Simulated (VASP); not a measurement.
Wanted: the native input for a VASP 6.6.1 run.

| Item | Value |
| --- | --- |
| Task | relaxation of cell and atoms |
| Functional | PBE |
| Potentials or basis | VASP PAW PBE potentials, release 64 (Ho_3, O), 4f in core |
| Cutoff | 600 eV |
| k mesh | 8 × 8 × 8 |
| Occupations | gaussian, width 0.1 eV |
| Spin | no spin polarisation |
| Dipole correction | no |
| Further INCAR settings | ALGO = Normal; EDIFF = 1e-07; IBRION = 2; EDIFFG = -0.01; NSW = 100; ISIF = 3 |

The structure of Ho3O lies in POSCAR:

```
Ho3O
1.0
    5.7417854700      0.0000000000      0.0000000000
    0.0000000000      5.7417854700      0.0000000000
    0.0000000000      0.0000000000      5.7417854700
Ho O
6 2
Direct
    0.5000000000      0.2500000000      0.0000000000
    0.5000000000      0.7500000000      0.0000000000
    0.2500000000      0.0000000000      0.5000000000
    0.7500000000      0.0000000000      0.5000000000
    0.0000000000      0.5000000000      0.2500000000
    0.0000000000      0.5000000000      0.7500000000
    0.5000000000      0.5000000000      0.5000000000
    0.0000000000      0.0000000000      0.0000000000
```

The cell was generated, and may not be a known phase.

These files were run (other wordings do the same):

INCAR

```
  ALGO = Normal
  EDIFF = 1E-7
  EDIFFG = -0.01
  ENCUT = 600
  GGA = PE
  GGA_COMPAT = False
  IBRION = 2
  ISIF = 3
  ISMEAR = 0
  LASPH = True
  LCHARG = False
  LMAXMIX = 6
  LREAL = False
  LWAVE = False
  NELM = 200
  NELMIN = 4
  NSW = 100
  PREC = Accurate
  SIGMA = 0.1
```

KPOINTS

```
k-points
0
Gamma
  8 8 8
```

Potentials or basis: VASP PAW PBE potentials, release 64 (Ho_3, O), 4f in core.

Run with:

```sh
$ cat potpaw_PBE.64/Ho_3/POTCAR potpaw_PBE.64/O/POTCAR > POTCAR
$ mpirun -np 1 vasp_std > vasp.out
```

Results of the run:

```json
{
  "Relaxed volume": "24.09 Å³/atom",
  "Relaxed cell": "a = 5.777 Å, b = 5.777 Å, c = 5.777 Å, α = 90.00°, β = 90.00°, γ = 90.00°",
  "Space group after relaxing (to 0.1 Å)": "Pm-3n (No. 223)",
  "Energy gained by relaxing": "1.1 meV/atom",
  "Ionic steps": "2",
  "Pressure after relaxing": "0.0 GPa",
  "Band gap on the k mesh": "zero (bands 33 and 34 overlap by 1.07 eV)"
}
```

Caveat: spin-orbit coupling is left out, which moves the levels of the heavy elements; the 4f electrons are frozen in the core, so they carry no moment and show no levels; the run has no spin polarisation.

It took 14 min on 1 thread of Intel(R) Xeon(R) Platinum 8375C CPU @ 2.90GHz (Ice Lake), on a shared host, peak memory 0.49 GiB.
